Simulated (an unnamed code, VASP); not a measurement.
**One calculation of Sr4AgRu, two programs**

INCAR

```
ALGO = Fast
EDIFF = 1E-7
ENCUT = 520
GGA = PE
ISIF = 2
ISMEAR = 0
LASPH = True
LCHARG = False
LREAL = False
LWAVE = False
NBANDS = 42
NELM = 80
PREC = Accurate
SIGMA = 0.1
```

File KPOINTS:

```
k-points
0
Gamma
  6 6 2
```

POSCAR

```
Sr4AgRu
1.0
    4.9403683100      0.0000000000      0.0000000000
   -2.4701841500      4.2784844600      0.0000000000
    0.0000000000      0.0000000000      8.8986277400
Sr Ag Ru
4 1 1
Direct
    0.3333333300      0.6666666700      0.8104009200
    0.3333333300      0.6666666700      0.1895990800
    0.6666666700      0.3333333300      0.1895990800
    0.6666666700      0.3333333300      0.8104009200
    0.0000000000      0.0000000000      0.5000000000
    0.0000000000      0.0000000000      0.0000000000
```

Input for the unnamed code:

```yaml
crystal:
  lattice:
    - [4.94036831, 0.0, 0.0]
    - [-2.47018415, 4.27848446, 0.0]
    - [0.0, 0.0, 8.89862774]
  atoms:
    - { symbol: Sr, position: [0.33333333, 0.66666667, 0.81040092] }
    - { symbol: Sr, position: [0.33333333, 0.66666667, 0.18959908] }
    - { symbol: Sr, position: [0.66666667, 0.33333333, 0.18959908] }
    - { symbol: Sr, position: [0.66666667, 0.33333333, 0.81040092] }
    - { symbol: Ag, position: [0.0, 0.0, 0.5] }
    - { symbol: Ru, position: [0.0, 0.0, 0.0] }
basis:
  ecutwfc: 420
kpoints:
  mp_grid: { grid: [6, 6, 2] }
hamiltonian:
  xc: pbe
scf:
  occupations: { method: gaussian, width: 0.1 }
  lower_state_search: "off"
output:
  forces: true
  stress: true
  eigenvalues: true
```

Alike in both runs: task single point; functional PBE; k mesh 6 × 6 × 2; occupations gaussian, width 0.1 eV; no spin polarisation.

|  | VASP | unnamed code |
| --- | --- | --- |
| version | VASP 6.6.1 | unnamed code |
| potentials or method | VASP PAW PBE potentials, release 64 (Sr_sv, Ag, Ru_pv) | scalar-relativistic, plane waves, PAW |
| plane-wave cutoff (eV) | 520 | 420 |
| valence electrons in the cell | 65 | 75 |

|  | VASP | unnamed code | unnamed code less VASP |
| --- | --- | --- | --- |
| gap on the k mesh at the Fermi level (eV) | none | none | - |
| pressure (GPa) | 3.5 | 3.3 | -0.21 |
| traceless stress, the component that is largest in VASP (GPa) | -7.70 | -7.59 | +0.104 |
| rms of the force components (eV/Å) | 0.213 | 0.205 | -0.0085 |

Atom by atom the forces differ by 0.008 eV/Å (rms over components). A gap of «none» marks a metal or a gap that the smearing closes. With one functional, cell and mesh, what is left measures potentials, basis and numerics. VASP's potentials hold 65 valence electrons a cell and the unnamed code's 75, so a difference there can come from the potentials and not from the codes.

Cost of the runs:

|  | unnamed code | VASP |
| --- | --- | --- |
| wall time | 4.8 s | not given |
| run on | 1 thread | 1 core |
| processor | Intel Xeon 6975P-C (Granite Rapids) | Intel Xeon 6975P-C (Granite Rapids) |
| launch command | `dft run input.yaml --threads 1 --pin off --max-ram 2560MiB --backend cpu --events-out ev --progress --plain --runs-dir out` | `mpirun -np 1 vasp_std > vasp.out` |

Each time is that of a single run on a shared host, so it is rough. A run may also have computed things that aren't shown. The unnamed code was a development build. These times show the scale of the cost.
